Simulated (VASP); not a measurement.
A run of VASP 6.6.1 is set up as follows.

File INCAR:

```
  PREC = Accurate
  ENCUT = 400
  EDIFF = 1E-6
  ISMEAR = 0
  SIGMA = 0.03
  LREAL = False
  LASPH = True
  NELM = 120
  ALGO = Normal
  ISIF = 2
  LWAVE = False
  LCHARG = True
  LDIPOL = True
  IDIPOL = 3
  DIPOL = 0.5 0.5 0.500
  GGA = PS
  LELF = True
  LVHAR = True
  LVACPOTAV = True
  NBANDS = 20
  GGA_COMPAT = False
  NELMDL = -8
```

KPOINTS

```
Automatic mesh
0
Gamma
  12 12 1
```

POSCAR

```
WS2
1.0
    3.1238469200      0.0000000000      0.0000000000
   -1.5619234600      2.7053307902      0.0000000000
    0.0000000000      0.0000000000     19.1450426228
S W
2 1
Direct
    0.6666666667      0.3333333333      0.4178627417
    0.6666666667      0.3333333333      0.5821372583
    0.3333333333      0.6666666667      0.5000000000
```

Potentials or basis: VASP PAW PBE potentials, release 64 (S, W_sv).

Run with:

```console
$ cat potpaw_PBE.64/S/POTCAR potpaw_PBE.64/W_sv/POTCAR > POTCAR
$ mpirun -np 1 vasp_std > vasp.out
```

(1) Predict the largest force.

(2) Estimate the band gap on the k mesh.

Answers

(1) 0.072 eV/Å.

(2) 1.99 eV (least direct gap 2.04 eV).

Caveat: the PAW data sets were made with another functional, which shifts forces and pressure a little; spin-orbit coupling is left out, which moves the levels of the heavy elements.

The PBEsol single point behind this (3 atoms in its input) took 72 s of wall time on one MPI rank of Intel Xeon 8481C. The host was shared with other jobs, which can slow a run.
